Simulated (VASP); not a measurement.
Set up this calculation in VASP 6.6.1, as the native input.

* Task: relaxation of cell and atoms
* Functional: LDA
* Potentials or basis: VASP PAW LDA potentials, release 64 (Pd)
* Cutoff: 500 eV
* k mesh: 18 × 18 × 18
* Occupations: gaussian, width 0.1 eV
* Spin: no spin polarisation
* Dipole correction: no
* Further INCAR settings: ALGO = Normal; EDIFF = 1e-07; IBRION = 2; EDIFFG = -0.002; NSW = 100; ISIF = 3

The structure of Pd lies in POSCAR:

```
Pd
1.0
    0.0000000000      1.9400000000      1.9400000000
    1.9400000000      0.0000000000      1.9400000000
    1.9400000000      1.9400000000      0.0000000000
Pd
1
Direct
    0.0000000000      0.0000000000      0.0000000000
```

These files were run (other wordings do the same):

INCAR

```
SYSTEM = Pd
  ALGO = Normal
  EDIFF = 1E-7
  EDIFFG = -0.002
  ENCUT = 500
  GGA = CA
  GGA_COMPAT = .False.
  IBRION = 2
  ISIF = 3
  ISMEAR = 0
  LASPH = .True.
  LCHARG = .False.
  LREAL = .False.
  LWAVE = .False.
  NELM = 120
  NELMIN = 4
  NSW = 100
  PREC = Accurate
  SIGMA = 0.1
```

KPOINTS

```
k-points
0
Gamma
  18 18 18
  0 0 0
```

Potentials or basis: VASP PAW LDA potentials, release 64 (Pd).

Command:

```console
$ cat potpaw_LDA.64/Pd/POTCAR > POTCAR
$ mpirun -np 1 vasp_std > vasp.out
```

Results of the run:

* Relaxed volume: 14.16 Å³/atom
* Relaxed cell: a = 2.716 Å, b = 2.716 Å, c = 2.716 Å, α = 60.00°, β = 60.00°, γ = 60.00°
* Space group after relaxing (to 0.1 Å): Fm-3m (No. 225)
* Energy gained by relaxing: 9.0 meV/atom
* Ionic steps: 4
* Pressure after relaxing: 0.0 GPa
* Band gap on the k mesh: zero (bands 5 and 6 overlap by 1.70 eV)

It took 85 s on 1 thread of Intel Xeon 8259CL (shared host), peak memory 0.15 GiB.
